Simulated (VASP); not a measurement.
A run of VASP 6.6.1:

INCAR

```
PREC = Accurate
ENCUT = 520
EDIFF = 1E-6
ISMEAR = 0
SIGMA = 0.01
LREAL = F
LASPH = T
NELM = 100
ALGO = Normal
ISIF = 2
LWAVE = F
LCHARG = F
GGA = CA
NBANDS = 27
```

KPOINTS

```
Automatic mesh
0
Gamma
  8 6 12
```

POSCAR

```
FeAs2
1.0
    5.3292803096      0.0000000000      0.0000000000
    0.0000000000      6.0288990302      0.0000000000
    0.0000000000      0.0000000000      2.9450071366
Fe As
2 4
Direct
    0.0000000000      0.0000000000      0.0000000000
    0.5000000000      0.5000000000      0.5000000000
    0.1823089059      0.3610627336      0.0000000000
    0.8176910941      0.6389372664      0.0000000000
    0.6823089059      0.1389372664      0.5000000000
    0.3176910941      0.8610627336      0.5000000000
```

Potentials or basis: VASP PAW LDA potentials, release 64 (Fe, As).

Command:

```sh
$ cat potpaw_LDA.64/Fe/POTCAR potpaw_LDA.64/As/POTCAR > POTCAR
$ mpirun -np 1 vasp_std > vasp.out
```

Hardware: 1 thread of Intel Xeon 8481C (shared host).

**Question.** How long does it take, and how much memory?

**Answer.** It took 3.1 min on 1 thread of Intel Xeon 8481C (shared host), peak memory 0.4 GiB. Counts: scf iterations 15, k points 140.
